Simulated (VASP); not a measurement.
# MgS (I4/mmm) in VASP: single point with PBEsol

Aim: the single point of MgS with PBEsol.

Everything below comes from runs of VASP 6.6.1. Logs are shortened: lines on timing, memory, paths and dates and some standing lists are left out, and cuts for length are marked.

### 1 The cell of the first run

The structure is tetragonal, space group I4/mmm (No. 139). Conventional cell: a = 3.853 Å, b = 3.853 Å, c = 4.977 Å, α = 90.00°, β = 90.00°, γ = 90.00°. Within 3.3 Å of Mg (site symmetry 4/mmm) lie 6 S at 2.49 to 2.72 Å. S (site symmetry 4/mmm) has 6 Mg at 2.49 to 2.72 Å within 3.3 Å.

### 2 Single point, PBEsol

Contents of INCAR:

```
SYSTEM = MgS
PREC     = Accurate       ! precision mode
ENCUT    = 600            ! plane-wave cutoff, eV
EDIFF    = 1E-6           ! SCF threshold, eV
ISMEAR   = 0              ! smearing method
SIGMA    = 0.1            ! smearing width, eV
LREAL    = .False.        ! projectors in reciprocal space
LASPH    = .True.         ! aspherical terms in the spheres
NELM     = 120            ! most SCF steps
ALGO     = Normal         ! electronic algorithm
ISIF     = 2              ! what is computed and relaxed
LWAVE    = .False.        ! write WAVECAR
LCHARG   = .False.        ! write CHGCAR
GGA      = PS             ! functional
NBANDS   = 16             ! bands
GGA_COMPAT= .False.
```

Contents of KPOINTS:

```
Automatic mesh
0
Gamma
  6 6 4
  0 0 0
```

Contents of POSCAR:

```
MgS
1.0
    3.8532251813      0.0000000000      0.0000000000
    0.0000000000      3.8532251813      0.0000000000
    0.0000000000      0.0000000000      4.9773367715
Mg S
2 2
Direct
    0.0000000000      0.0000000000      0.0000000000
    0.5000000000      0.5000000000      0.5000000000
    0.5000000000      0.5000000000      0.0000000000
    0.0000000000      0.0000000000      0.5000000000
```

Potentials or basis: VASP PAW PBE potentials, release 64 (Mg, S).

Command:

```bash
> cat potpaw_PBE.64/Mg/POTCAR potpaw_PBE.64/S/POTCAR > POTCAR
> mpirun -np 1 vasp_std > vasp.out
```

OUTCAR:

```text
SYSTEM = MgS
   PREC = Accurate
   ENCUT = 600
   EDIFF = 1E-6
   ISMEAR = 0
   LREAL = .False.
   LASPH = .True.
   NELM = 120
   ISIF = 2
   GGA = PS

 ion  position               nearest neighbor table
   1  0.000  0.000  0.000-   4 2.49   4 2.49   3 2.72   3 2.72   3 2.72   3 2.72
   2  0.500  0.500  0.500-   3 2.49   3 2.49   4 2.72   4 2.72   4 2.72   4 2.72
   3  0.500  0.500  0.000-   2 2.49   2 2.49   1 2.72   1 2.72   1 2.72   1 2.72
   4  0.000  0.000  0.500-   1 2.49   1 2.49   2 2.72   2 2.72   2 2.72   2 2.72

  LATTYP: Found a simple tetragonal cell.
 ALAT       =     3.8532251813
 C/A-ratio  =     1.2917326492

  Lattice vectors:

 A1 = (   3.8532251813,   0.0000000000,   0.0000000000)
 A2 = (   0.0000000000,   3.8532251813,   0.0000000000)
 A3 = (   0.0000000000,   0.0000000000,   4.9773367715)

Analysis of symmetry for initial positions (statically):
=====================================================================
 Subroutine PRICEL returns following result:

  LATTYP: Found a body centered tetragonal cell.
 ALAT       =     3.8532251813
 C/A-ratio  =     1.2917326492

  Lattice vectors:

 A1 = (  -1.9266125907,  -1.9266125906,  -2.4886683857)
 A2 = (   1.9266125907,   1.9266125906,  -2.4886683858)
 A3 = (   1.9266125907,  -1.9266125907,   2.4886683857)

   2 primitive cells build up your supercell.

 Routine SETGRP: Setting up the symmetry group for a
 simple tetragonal supercell.

 Subroutine GETGRP returns: Found 16 space group operations
 (whereof 16 operations were pure point group operations)
 out of a pool of 16 trial point group operations.

The static configuration has the point symmetry D_4h.

Analysis of symmetry for dynamics (positions and initial velocities):
=====================================================================
 Subroutine PRICEL returns following result:

  LATTYP: Found a body centered tetragonal cell.
 ALAT       =     3.8532251813
 C/A-ratio  =     1.2917326492

  Lattice vectors:

 A1 = (  -1.9266125907,  -1.9266125906,  -2.4886683857)
 A2 = (   1.9266125907,   1.9266125906,  -2.4886683858)
 A3 = (   1.9266125907,  -1.9266125907,   2.4886683857)

   2 primitive cells build up your supercell.

 Routine SETGRP: Setting up the symmetry group for a
 simple tetragonal supercell.

 Subroutine GETGRP returns: Found 16 space group operations
 (whereof 16 operations were pure point group operations)
 out of a pool of 16 trial point group operations.

The dynamic configuration has the point symmetry D_4h.

 Subroutine INISYM returns: Found 16 space group operations
 (whereof 16 operations are pure point group operations),
 and found     2 'primitive' translations

----------------------------------------------------------------------------------------

                                     Primitive cell

  volume of cell :      36.9501

  direct lattice vectors                    reciprocal lattice vectors
    -1.926612591 -1.926612591 -2.488668386    -0.000000000 -0.259522855 -0.200910657
     1.926612591  1.926612591 -2.488668386     0.259522855  0.000000000 -0.200910657
     1.926612591 -1.926612591  2.488668386     0.259522855 -0.259522855  0.000000000

  length of vectors
     3.690141255  3.690141255  3.690141255     0.328202993  0.328202993  0.367020741

  position of ions in fractional coordinates (direct lattice)
     0.000000000  0.000000000  0.000000000
     0.500000000  0.500000000  0.000000000

  ion indices of the primitive-cell ions
   primitive index   ion index
                 1           1
                 2           4

----------------------------------------------------------------------------------------

 KPOINTS: Automatic mesh

Automatic generation of k-mesh.
 Grid dimensions read from file:
 generate k-points for:    6    6    4

 Generating k-lattice:

  Cartesian coordinates                     Fractional coordinates (reciprocal lattice)
     0.043253809  0.000000000  0.000000000     0.166666667  0.000000000  0.000000000
     0.000000000  0.043253809  0.000000000     0.000000000  0.166666667  0.000000000
     0.000000000  0.000000000  0.050227664     0.000000000  0.000000000  0.250000000

  Length of vectors
     0.043253809  0.043253809  0.050227664

  Shift w.r.t. Gamma in fractional coordinates (k-lattice)
     0.000000000  0.000000000  0.000000000

 Subroutine IBZKPT returns following result:
 ===========================================

 Found     30 irreducible k-points:

 Following reciprocal coordinates:
            Coordinates               Weight
  0.000000  0.000000  0.000000      1.000000
  0.166667  0.000000  0.000000      4.000000
  0.333333  0.000000  0.000000      4.000000
  0.500000  0.000000  0.000000      2.000000
  0.166667  0.166667  0.000000      4.000000
  0.333333  0.166667  0.000000      8.000000
[... 16 lines left out ...]
  0.333333  0.000000  0.500000      4.000000
  0.500000  0.000000  0.500000      2.000000
 [... further k-points ...]
   k-points           NKPTS =     30   k-points in BZ     NKDIM =     30   number of bands    NBANDS=     16
   number of dos      NEDOS =    301   number of ions     NIONS =      4
   total plane-waves  NPLWV =  40960
   dimension x,y,z NGX =    32 NGY =   32 NGZ =   40
   dimension x,y,z NGXF=    64 NGYF=   64 NGZF=   80
   ions per type =               2   2
   NGX,Y,Z   is equivalent  to a cutoff of  13.81, 13.81, 13.36 a.u.
   NGXF,Y,Z  is equivalent  to a cutoff of  27.61, 27.61, 26.72 a.u.
 SYSTEM =  MgS
   PREC   = accura    normal or accurate (medium, high low for compatibility)
   ISTART =      0    job   : 0-new  1-cont  2-samecut
   ICHARG =      2    charge: 1-file 2-atom 10-const
   ISPIN  =      1    spin polarized calculation?
   LNONCOLLINEAR =      F non collinear calculations
   LSORBIT =      F    spin-orbit coupling
   LASPH  =      T    aspherical Exc in radial PAW
   ENCUT  =  600.0 eV  44.10 Ry    6.64 a.u.   7.70  7.70  9.94*2*pi/ulx,y,z
   NELM   =    120;   NELMIN=  2; NELMDL= -5     # of ELM steps
   EDIFF  = 0.1E-05   stopping-criterion for ELM
   LREAL  =      F    real-space projection
   EDIFFG = 0.1E-04   stopping-criterion for IOM
   NSW    =      0    number of steps for IOM
   IBRION =     -1    ionic relax: 0-MD 1-quasi-New 2-CG
   NFREE  =      0    steps in history (QN), initial steepest desc. (CG)
   ISIF   =      2    stress and relaxation
   ISYM   =      2    0-nonsym 1-usesym 2-fastsym
   POTIM  = 0.5000    time-step for ionic-motion
   TEBEG  =    0.0;   TEEND  =   0.0 temperature during run
   PSTRESS=    0.0 pullay stress
   NELECT =      16.0000    total number of electrons
   NUPDOWN=      -1.0000    fix difference up-down
   EMIN   =  10.00;   EMAX   =-10.00  energy-range for DOS
   EFERMI =   0.00;   METHOD = LEGACY
   ISMEAR =     0;   SIGMA  =   0.10  broadening in eV -4-tet -1-fermi 0-gaus
   EFERMI_NEDOS =   21; number of points for ismear=-14 and -15
   IALGO  =     38    algorithm
   IMIX   =      4    mixing-type and parameters
     AMIX     =   0.40;   BMIX     =  1.00
     AMIX_MAG =   1.60;   BMIX_MAG =  1.00
  volume/ion in A,a.u.               =      18.48       124.68
  Fermi-wavevector in a.u.,A,eV,Ry     =   0.983029  1.857655 13.147929  0.966346
  Thomas-Fermi vector in A             =   2.114156
   LORBIT       =      0    0 simple, 1 ext, 2 COOP (PROOUT), +10 PAW based schemes
   GGA     = PS    functional components
   LHFCALC =     F    Hartree Fock is set to
   AEXX    =    0.0000 exact exchange contribution
   IVDW    =     0    specifies the selected vdW correction
   LEPSILON=     F    determine dielectric tensor
   LRPA    =     F    only Hartree local field effects (RPA)
 non-spin polarized calculation
 Gauss-broadening in eV      SIGMA  =   0.10
  energy-cutoff  :      600.00
  volume of cell :       73.90
 maximum number of plane-waves:      2483
 NGX is ok and might be reduce to    32

 number of electron      15.9999999 magnetization

 Free energy of the ion-electron system (eV)
  ---------------------------------------------------
  ext. energy  EPLUGINS =         0.00000000
  ---------------------------------------------------
  free energy    TOTEN  =       -17.97579305 eV

  energy without entropy =      -17.97579305  energy(sigma->0) =      -17.97579305

 E-fermi :   3.8438     XC(G=0):  -9.6284

 val. band max:        3.3829845543   @ k =   0.0000   0.0000   0.0000
 cond. band min:       5.6798239308   @ k =   0.0000   0.0000   0.0000
 fundamental gap:      2.2968393764
 Fermi energy:         3.8437597686

 k-point     1 :       0.0000    0.0000    0.0000
  band No.  band energies     occupation
      1      -9.1851      2.00000
      2      -7.4572      2.00000
      3      -0.6914      2.00000
      4       1.3950      2.00000
      5       1.3950      2.00000
      6       2.9365      2.00000
[... 8 lines left out ...]
     15      12.8887      0.00000
     16      14.0175      0.00000

 k-point     2 :       0.1667    0.0000    0.0000
  band No.  band energies     occupation
      1      -9.0301      2.00000
      2      -7.4903      2.00000
      3      -0.4962      2.00000
      4       0.7349      2.00000
      5       1.5436      2.00000
      6       2.3665      2.00000
[... 8 lines left out ...]
     15      11.7865      0.00000
     16      13.4098      0.00000

 k-point     3 :       0.3333    0.0000    0.0000
  band No.  band energies     occupation
      1      -8.6119      2.00000
      2      -7.6678      2.00000
      3      -0.0366      2.00000
      4       0.0674      2.00000
      5       0.9185      2.00000
      6       1.8800      2.00000
[... 8 lines left out ...]
     15      11.9358      0.00000
     16      11.9509      0.00000

 k-point     4 :       0.5000    0.0000    0.0000
  band No.  band energies     occupation
      1      -8.0815      2.00000
      2      -8.0815      2.00000
      3       0.0079      2.00000
      4       0.0079      2.00000
      5       0.9191      2.00000
      6       0.9191      2.00000
[... 8 lines left out ...]
     15      11.1211      0.00000
     16      11.1211      0.00000

 k-point     5 :       0.1667    0.1667    0.0000
  band No.  band energies     occupation
      1      -8.8826      2.00000
      2      -7.5099      2.00000
      3      -0.3073      2.00000
      4       0.6304      2.00000
      5       1.1627      2.00000
      6       1.8349      2.00000
[... 8 lines left out ...]
     15      12.1468      0.00000
     16      12.3935      0.00000

 k-point     6 :       0.3333    0.1667    0.0000
  band No.  band energies     occupation
      1      -8.4888      2.00000
      2      -7.6458      2.00000
      3      -0.0637      2.00000
      4       0.2327      2.00000
      5       0.6787      2.00000
      6       1.5280      2.00000
[... 8 lines left out ...]
     15      11.5888      0.00000
     16      12.4778      0.00000
[... 267 lines left out ...]
 k-point    21 :       0.0000    0.0000    0.5000
  band No.  band energies     occupation
      1      -8.4024      2.00000
      2      -8.4024      2.00000
      3       0.5367      2.00000
      4       0.5367      2.00000
      5       2.2239      2.00000
      6       2.2239      2.00000
[... 8 lines left out ...]
     15      12.7610      0.00000
     16      12.7610      0.00000

 k-point    22 :       0.1667    0.0000    0.5000
  band No.  band energies     occupation
      1      -8.3058      2.00000
      2      -8.3058      2.00000
      3      -0.0264      2.00000
      4      -0.0264      2.00000
      5       2.3058      2.00000
      6       2.3058      2.00000
[... 8 lines left out ...]
     15      11.4182      0.00000
     16      11.4182      0.00000

 k-point    23 :       0.3333    0.0000    0.5000
  band No.  band energies     occupation
      1      -8.0942      2.00000
      2      -8.0942      2.00000
      3      -0.9816      2.00000
      4      -0.9816      2.00000
      5       2.4837      2.00000
      6       2.4837      2.00000
[... 8 lines left out ...]
     15      12.2585      0.00000
     16      12.2585      0.00000

 k-point    24 :       0.5000    0.0000    0.5000
  band No.  band energies     occupation
      1      -7.9770      2.00000
      2      -7.9770      2.00000
      3      -1.4086      2.00000
      4      -1.4086      2.00000
      5       2.5813      2.00000
      6       2.5813      2.00000
[... 8 lines left out ...]
     15      12.8410      0.00000
     16      12.8410      0.00000

 [... further k-points ...]

------------------------ aborting loop because EDIFF is reached ----------------------------------------

  FORCE on cell =-STRESS in cart. coord.  units (eV):
  Direction    XX          YY          ZZ          XY          YZ          ZX
  --------------------------------------------------------------------------------------
  -------------------------------------------------------------------------------------
  Total       -2.7473600     -2.7473600      1.1651068      0.0000000     -0.0000000      0.0000000
  in kB      -59.5635196    -59.5635196     25.2598362      0.0000000     -0.0000000      0.0000000
  external PRESSURE =     -31.2890677 kB  Pullay stress =       0.0000000 kB

 VOLUME and BASIS-vectors are now :
 -----------------------------------------------------------------------------
  energy-cutoff  :      600.00
  volume of cell :       73.90
      direct lattice vectors                 reciprocal lattice vectors
     3.853225181  0.000000000  0.000000000     0.259522855  0.000000000  0.000000000
     0.000000000  3.853225181  0.000000000     0.000000000  0.259522855  0.000000000
     0.000000000  0.000000000  4.977336772     0.000000000  0.000000000  0.200910657

 POSITION                                       TOTAL-FORCE (eV/Angst)
 -----------------------------------------------------------------------------------
      0.00000      0.00000      0.00000        -0.000000     -0.000000      0.000000
      1.92661      1.92661      2.48867         0.000000      0.000000     -0.000000
      1.92661      1.92661      0.00000         0.000000      0.000000     -0.000000
      0.00000      0.00000      2.48867        -0.000000     -0.000000      0.000000
 -----------------------------------------------------------------------------------
    total drift:                                0.000000     -0.000000     -0.000000

  FREE ENERGIE OF THE ION-ELECTRON SYSTEM (eV)
  ---------------------------------------------------
  free  energy   TOTEN  =       -17.9757930502 eV

  energy  without entropy=      -17.9757930502  energy(sigma->0) =      -17.97579305
```

It took 31 s on 1 thread of Intel Xeon 8481C, shared host; peak memory 0.21 GiB.

What came out:

- Free energy: -17.9758 eV
- Pressure: -3.1 GPa
- Band gap on the k mesh: 2.30 eV

Levels at points of the mesh, in eV from the valence-band top:
| k point | band 5 | band 6 | band 7 | band 8 | band 9 | band 10 | band 11 | band 12 |
| --- | --- | --- | --- | --- | --- | --- | --- | --- |
| (0.00, 0.00, 0.00) | -1.99 | -0.45 | 0.00 | 0.00 | 2.30 | 3.10 | 4.04 | 7.50 |
| (0.50, 0.00, 0.00) | -2.46 | -2.46 | -0.87 | -0.87 | 5.10 | 5.10 | 7.04 | 7.04 |
| (0.50, 0.50, 0.00) | -1.98 | -1.98 | -1.23 | -1.23 | 2.68 | 2.68 | 4.40 | 4.40 |
| (0.00, 0.00, 0.50) | -1.16 | -1.16 | -1.16 | -1.16 | 4.88 | 4.88 | 5.45 | 5.45 |
| (0.50, 0.00, 0.50) | -0.80 | -0.80 | -0.60 | -0.60 | 4.12 | 4.12 | 6.19 | 6.19 |
| (0.50, 0.50, 0.50) | -3.08 | -3.08 | -2.81 | -2.81 | 5.44 | 5.44 | 7.96 | 7.96 |

Caveat: the stress differs along the axes, from -6 to 3 GPa; the PAW data sets were made with another functional, which shifts forces and pressure a little.
